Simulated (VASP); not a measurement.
A run of VASP 6.6.1 is set up as follows.

Contents of INCAR:

```
PREC = Accurate
ENCUT = 600
EDIFF = 1E-6
ISMEAR = 0
SIGMA = 0.1
LREAL = F
LASPH = T
NELM = 80
ALGO = Normal
ISIF = 3
LWAVE = F
LCHARG = F
GGA = PE
IBRION = 2
NSW = 100
EDIFFG = -0.01
```

File KPOINTS:

```
regular mesh
0
Gamma
  14 14 14
```

Contents of POSCAR:

```
P
1.0
   -2.2851499373      2.2851499373      3.3262893361
    2.2851499373     -2.2851499373      3.3262893361
    2.2851499373      2.2851499373     -3.3262893361
P
4
Direct
    0.2500000000      0.7500000000      0.5000000000
    0.7500000000      0.2500000000      0.5000000000
    0.6732651766      0.6732651766      0.0000000000
    0.3267348234      0.3267348234      0.0000000000
```

Potentials or basis: VASP PAW PBE potentials, release 64 (P).

Command:

```sh
$ cat potpaw_PBE.64/P/POTCAR > POTCAR
$ mpirun -np 1 vasp_std > vasp.out
```

(1) What does it give for the band gap on the k mesh?

(2) Estimate the relaxed volume.

(3) What does it give for the relaxed cell?

(4) Estimate the space group after relaxing (to 0.1 Å).

Results:

(1) zero (bands 10 and 11 overlap by 2.37 eV).

(2) 17.31 Å³/atom.

(3) a = 4.625 Å, b = 4.625 Å, c = 4.625 Å, α = 120.65°, β = 120.65°, γ = 88.88°.

(4) I4/mmm (No. 139).

Run time: the PBE cell relaxation behind this (4 atoms in its input) took 19 min on one MPI rank of Intel Xeon 8259CL. The host was shared, so the time is rough.
